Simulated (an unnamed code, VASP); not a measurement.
# Two plane-wave programs on SnTe

```xyz
2
Lattice="0.0000 3.1526 3.1526 3.1526 0.0000 3.1526 3.1526 3.1526 0.0000" Properties=species:S:1:pos:R:3 pbc="T T T"
Sn   -0.0181    0.0000    0.0000
Te    3.1695    3.1526    3.1526
```

Change from the starting cell: mode 1 frozen in at -0.018 Å, equal normal strain along x, y and z -0.0167.

Alike in both runs: task single point; functional PBE; k mesh 10 × 10 × 10; occupations gaussian, width 0.03 eV; no spin polarisation.

|  | VASP | unnamed code |
| --- | --- | --- |
| version | VASP 6.6.1 | unnamed code |
| potentials or method | VASP PAW PBE potentials, release 64 (Sn_d, Te) | scalar-relativistic, plane waves, PAW |
| plane-wave cutoff (eV) | 520 | 420 |
| valence electrons in the cell | 20 | 30 |

|  | VASP | unnamed code | unnamed code less VASP |
| --- | --- | --- | --- |
| gap on the k mesh at the Fermi level (eV) | 0.12 | 0.12 | -0.001 |
| least direct gap on the mesh (eV) | 0.12 | 0.12 | -0.001 |
| pressure (GPa) | 2.2 | 2.2 | +0.07 |
| rms of the force components (eV/Å) | 0.003 | 0.003 | -0.0007 |

Atom by atom the forces differ by 0.001 eV/Å (rms over components). VASP's potentials hold 20 valence electrons a cell and the unnamed code's 30, so a difference there can come from the potentials and not from the codes.

Neither program's run includes spin-orbit coupling.

Cost of the runs:

- unnamed code: 12 s of wall time on 1 thread of an Arm Neoverse V1, started by `dft run input.yaml --threads 1 --pin off --max-ram 2048MiB --backend cpu --events-out ev --progress --plain --runs-dir out`.

Each time is that of a single run on a host shared with other jobs, which can slow it. A run may also have computed things that aren't shown. The unnamed code was a development build. These times show the scale of the cost.
